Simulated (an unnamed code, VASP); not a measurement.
## One calculation of Sn2PbO2, two programs

```xyz
5
Lattice="4.1510 0.0000 0.0000 0.0000 4.1510 0.0000 0.0000 0.0000 6.4944" Properties=species:S:1:pos:R:3 pbc="T T T"
Sn    2.0755    2.0755    3.2472
Sn    0.0000    0.0000    0.0000
Pb    0.0000    0.0000    3.2472
O     2.0755    2.0755    1.2514
O     2.0755    2.0755    5.2430
```

Alike in both runs: functional PBE; k mesh 4 × 4 × 4; occupations gaussian, width 0.1 eV; no spin polarisation.

The unnamed code relaxed the structure, and its values are those at the end. VASP's run is a single point on that final structure, the one shown.

|  | VASP | unnamed code |
| --- | --- | --- |
| version | VASP 6.6.1 | unnamed code |
| potentials or method | VASP PAW PBE potentials, release 64 (Sn_d, Pb_d, O) | scalar-relativistic, plane waves, PAW |
| plane-wave cutoff (eV) | 520 | 420 |
| valence electrons in the cell | 54 | 54 |

|  | VASP | unnamed code | unnamed code less VASP |
| --- | --- | --- | --- |
| gap on the k mesh at the Fermi level (eV) | none | none | - |
| pressure (GPa) | 0.1 | 0.0 | -0.06 |
| rms of the force components (eV/Å) | 0.020 | 0.012 | -0.0085 |

A gap of «none» marks a metal or a gap that the smearing closes.

The k mesh is coarse, so the values compare programs but aren't converged. Spin-orbit coupling is off throughout.

Run times:

- unnamed code: 100 s of wall time on 1 thread of an Intel Xeon Platinum 8259CL (Skylake/Cascade Lake), started by `dft run input.yaml --threads 1 --pin off --max-ram 2560MiB --backend cpu --events-out ev --progress --plain --runs-dir out`.

Each time is that of a single run on a shared host, so it is rough. The unnamed code's time covers its whole relaxation, of 15 steps. The unnamed code was a development build.
